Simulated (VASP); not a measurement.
Write the native input for VASP 6.6.1 that does the following.

- Task: single point
- Functional: PBEsol
- Potentials or basis: VASP PAW PBE potentials, release 64 (Pt, S)
- Cutoff: 400 eV
- k mesh: 9 × 9 × 1
- Occupations: fermi-dirac, width 0.05 eV
- Spin: no spin polarisation
- Dipole correction: no
- Further INCAR settings: ALGO = Normal; EDIFF = 1e-06; NBANDS = 18; NELMDL = -8

The structure of PtS2 lies in POSCAR:

```
PtS2
1.0
    3.6773165348      0.0000000000      0.0000000000
   -1.8386582674      3.1846495369      0.0000000000
    0.0000000000      0.0000000000     18.0000000000
Pt S
1 2
Direct
    0.0000000000      0.0000000000      0.5000000000
    0.3333330000      0.6666670000      0.5630090000
    0.6666670000      0.3333330000      0.4369910000
```

One way to write it, as run:

INCAR

```
PREC = Accurate
ENCUT = 400
EDIFF = 1E-6
ISMEAR = -1
SIGMA = 0.05
LREAL = False
LASPH = True
NELM = 120
ALGO = Normal
ISIF = 2
LWAVE = False
LCHARG = False
GGA = PS
NBANDS = 18
GGA_COMPAT = False
NELMDL = -8
```

KPOINTS

```
Automatic mesh
0
Gamma
  9 9 1
```

Potentials or basis: VASP PAW PBE potentials, release 64 (Pt, S).

Run with:

```bash
$ cat potpaw_PBE.64/Pt/POTCAR potpaw_PBE.64/S/POTCAR > POTCAR
$ mpirun -np 1 vasp_std > vasp.out
```

Results of the run:

```yaml
Largest_force: 0.003 eV/Å
Band_gap_on_the_k_mesh: 1.58 eV (least direct gap 1.59 eV)
```

Caveat: there is no dipole correction, which matters where the two faces differ; the PAW data sets were made with another functional, which shifts forces and pressure a little; spin-orbit coupling is left out, which moves the levels of the heavy elements.

It took 45 s on 1 thread of Intel Xeon 8259CL (shared host), peak memory 0.24 GiB.
